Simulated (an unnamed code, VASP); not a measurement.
## ZnS: VASP beside the unnamed code

```
Zn S
1.0
     3.81100    0.00000    0.00000
    -1.90550    3.30042    0.00000
     0.00000    0.00000    6.04698
Zn S
2 2
Direct
  0.33333 0.66667 0.00000
  0.66667 0.33333 0.50000
  0.33333 0.66667 0.38500
  0.66667 0.33333 0.88500
```

Change from the starting cell: zz strain of -3 %, crystal datasets.

Alike in both runs: task electric field gradients; functional PBE; k mesh 8 × 8 × 5; occupations fermi-dirac, width 0.03 eV; no spin polarisation.

```csv
,VASP,unnamed code
version,VASP 6.6.1,unnamed code
potentials or method,"VASP PAW PBE potentials, release 64 (Zn, S), cutoff 400 eV","all-electron PAW with datasets made for the crystal, scalar-relativistic"
```

|  | VASP | unnamed code | unnamed code less VASP |
| --- | --- | --- | --- |
| gap on the k mesh at the Fermi level (eV) | 2.34 | 2.34 | -0.001 |
| pressure (GPa) | 4.7 | 4.8 | +0.07 |
| traceless stress, the component that is largest in VASP (GPa) | 1.40 | 1.40 | -0.003 |
| rms of the force components (eV/Å) | 0.083 | 0.083 | -0.0001 |
| size of Vzz on the site where it differs most (V/Å²) | 6.1 | 5.7 | -0.40 |

Atom by atom the forces differ by 0.000 eV/Å (rms over components). The unnamed code ran all-electron here, and VASP with PAW potentials.

Cost of the runs:

- unnamed code: 14 s of wall time on 1 thread of an AMD EPYC 7B13 (Zen 3), started by `dft run input.yaml --threads 1 --pin off --max-ram 4096MiB --backend cpu --events-out ev --progress --plain --runs-dir out`.

Each time is that of a single run on a shared host, so it is rough. A run may also have computed things that aren't shown. The unnamed code was a development build. These times show the scale of the cost.
